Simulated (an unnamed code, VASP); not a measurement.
**NaI: VASP beside the unnamed code**

The input INCAR:

```
PREC = Accurate ; ENCUT = 520
EDIFF = 1E-6 ; ISMEAR = 0
SIGMA = 0.02 ; LREAL = False
LASPH = True ; NELM = 100
ALGO = Normal ; ISIF = 2
LWAVE = False ; LCHARG = False
GGA = PS ; NBANDS = 22
```

Contents of KPOINTS:

```
regular mesh
0
Gamma
  6 6 4
```

Contents of POSCAR:

```
NaI
1.0
    4.5365135462      0.0000000000      0.0000000000
    0.0000000000      4.1487836510      0.0000000000
    0.0000000000      0.0000000000      7.7326436229
Na I
2 2
Direct
    0.2500000000      0.5000000000      0.2836764029
    0.7500000000      0.5000000000      0.7163235971
    0.2500000000      0.0000000000      0.7583682785
    0.7500000000      0.0000000000      0.2416317215
```

Input for the unnamed code:

```yaml
crystal:
  lattice:
    - [4.5365135462, 0.0, 0.0]
    - [0.0, 4.148783651, 0.0]
    - [0.0, 0.0, 7.7326436229]
  atoms:
    - { symbol: Na, position: [0.25, 0.5, 0.2836764029] }
    - { symbol: Na, position: [0.75, 0.5, 0.7163235971] }
    - { symbol: I, position: [0.25, 0.0, 0.7583682785] }
    - { symbol: I, position: [0.75, 0.0, 0.2416317215] }
basis:
  ecutwfc: 420
kpoints:
  mp_grid: { grid: [6, 6, 4] }
hamiltonian:
  xc: pbesol
scf:
  occupations: { method: gaussian, width: 0.02 }
output:
  forces: true
  stress: true
  eigenvalues: true
  populations: true
```

Alike in both runs: task single point; functional PBEsol; k mesh 6 × 6 × 4; occupations gaussian, width 0.02 eV; no spin polarisation.

```csv
,VASP,unnamed code
version,VASP 6.6.1,unnamed code
potentials or method,"VASP PAW PBE potentials, release 64 (Na_pv, I)","scalar-relativistic, plane waves, PAW"
plane-wave cutoff (eV),520,420
valence electrons in the cell,28,52
```

The unnamed code gave:

| Quantity | Value |
| --- | --- |
| gap on the k mesh at the Fermi level (eV) | 2.73 |
| least direct gap on the mesh (eV) | 2.96 |
| pressure (GPa) | 0.2 |
| traceless stress, the component that is largest in VASP (GPa) | -0.62 |
| rms of the force components (eV/Å) | 0.068 |

Problem. Estimate VASP's values.

Solution. gap on the k mesh at the Fermi level (eV): 2.73; least direct gap on the mesh (eV): 2.95; pressure (GPa): 0.2; traceless stress, the component that is largest in VASP (GPa): -0.65; rms of the force components (eV/Å): 0.067.

VASP's potentials were made for PBE, not for PBEsol. Atom by atom the forces differ by 0.000 eV/Å (rms over components). VASP's potentials hold 28 valence electrons a cell and the unnamed code's 52, so a difference there can come from the potentials and not from the codes.

Neither program's run includes spin-orbit coupling.

Run times:

- unnamed code: 29 s of wall time on 1 thread (processor not recorded), started by `dft run input.yaml --threads 1 --pin off --max-ram 1331MiB --backend cpu --events-out ev --progress --plain --runs-dir out`.

Each time is that of a single run on a shared host, so it is rough. A time includes anything else that the run computed. The unnamed code was a development build. These times show the scale of the cost.
